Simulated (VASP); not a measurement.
The system is Ge5Pd.

```xyz
6
Lattice="3.1708 0.0000 0.0000 -1.5854 2.7460 0.0000 0.0000 0.0000 16.0230" Properties=species:S:1:pos:R:3 pbc="T T T"
Ge    1.5854    0.9153   13.3784
Ge    0.0000    0.0000   10.6925
Ge    1.5854    0.9153    8.0115
Ge    0.0000    0.0000    5.3305
Ge    1.5854    0.9153    2.6446
Pd    0.0000    0.0000    0.0000
```

The cell was generated, and may not be a known phase.

- Program: VASP 6.6.1
- Task: relaxation of cell and atoms
- Functional: PBE
- Potentials or basis: VASP PAW PBE potentials, release 64 (Ge_d, Pd_sv_GW)
- Cutoff: 630 eV
- k mesh: 6 × 6 × 1
- Occupations: gaussian, width 0.1 eV
- Spin: no spin polarisation

At the start: pressure -10.5 GPa; volume 23.25 Å³/atom.

**Question.** Where does the relaxation end?

**Answer.** Over 37 steps the energy falls by 288.9 meV/atom and the volume is 18.53 Å³/atom (-20.3 %); space group P-6m2 (No. 187, to 0.1 Å) before and after.

Step by step:
```csv
step,energy change (eV),largest force (eV/Å),pressure (GPa),volume (Å³)
1,0.0000,0.8433,-10.52,139.51
2,-1.3154,1.1274,-0.99,110.90
3,-1.3286,1.1289,0.71,108.38
4,-1.4641,0.7997,1.09,107.92
5,-1.5705,0.2767,4.03,106.57
6,-1.5878,0.1164,2.78,106.98
7,-1.6235,0.1085,-1.47,113.71
8,-1.6308,0.1124,-0.32,111.60
9,-1.6361,0.0729,-0.09,111.54
10,-1.6391,0.1042,0.20,111.47
11,-1.6382,0.2872,0.83,111.32
12,-1.6397,0.1670,0.49,111.40
13,-1.6425,0.2030,0.40,111.67
14,-1.6570,0.2985,0.08,112.48
15,-1.6764,0.3044,-0.66,114.05
16,-1.6813,0.3014,-0.72,114.09
17,-1.6863,0.3138,-0.75,114.15
18,-1.6925,0.3060,-0.51,113.59
19,-1.7048,0.2822,0.33,111.94
20,-1.6993,0.2366,2.21,108.68
21,-1.7075,0.2665,1.08,110.72
22,-1.7128,0.2002,0.77,110.79
23,-1.7202,0.0275,0.15,111.02
24,-1.7204,0.0144,0.09,111.06
25,-1.7204,0.0155,0.03,111.06
26,-1.7213,0.0159,0.00,111.11
27,-1.7241,0.0179,-0.09,111.23
28,-1.7291,0.0356,-0.21,111.47
29,-1.7265,0.0997,-0.23,111.89
30,-1.7306,0.0467,-0.25,111.61
31,-1.7306,0.0518,-0.28,111.65
32,-1.7310,0.0652,0.24,110.98
33,-1.7312,0.0607,0.06,111.22
34,-1.7320,0.0570,0.21,111.14
35,-1.7325,0.0528,0.21,111.06
36,-1.7330,0.0446,0.08,110.92
37,-1.7337,0.0362,-0.08,111.20
```

Final structure:
```cif
data_structure
_symmetry_space_group_name_H-M 'P 1'
_symmetry_Int_Tables_number 1
_cell_length_a 3.1659
_cell_length_b 3.1659
_cell_length_c 12.8105
_cell_angle_alpha 90.000
_cell_angle_beta 90.000
_cell_angle_gamma 120.000
_cell_volume 111.20
loop_
_atom_site_label
_atom_site_type_symbol
_atom_site_fract_x
_atom_site_fract_y
_atom_site_fract_z
_atom_site_occupancy
Ge1 Ge 0.66667 0.33333 0.84778 1
Ge2 Ge 0.00000 0.00000 0.66957 1
Ge3 Ge 0.66667 0.33333 0.50000 1
Ge4 Ge 0.00000 0.00000 0.33043 1
Ge5 Ge 0.66667 0.33333 0.15222 1
Pd1 Pd 0.00000 0.00000 0.00000 1
```

Caveat: the k points lie up to 0.49 Å⁻¹ apart in the final cell, too coarse for converged energies and pressures of a metal; the volume moved by over 15 % at a fixed basis, so the end points are rough.

Cost: the PBE cell relaxation behind this (6 atoms in its input) took 45 min (wall time) on one MPI rank of Intel Xeon Platinum 8488C (Sapphire Rapids). The command was `mpirun -np 1 vasp_std > vasp.out`. The host was shared with other jobs, which can slow a run.
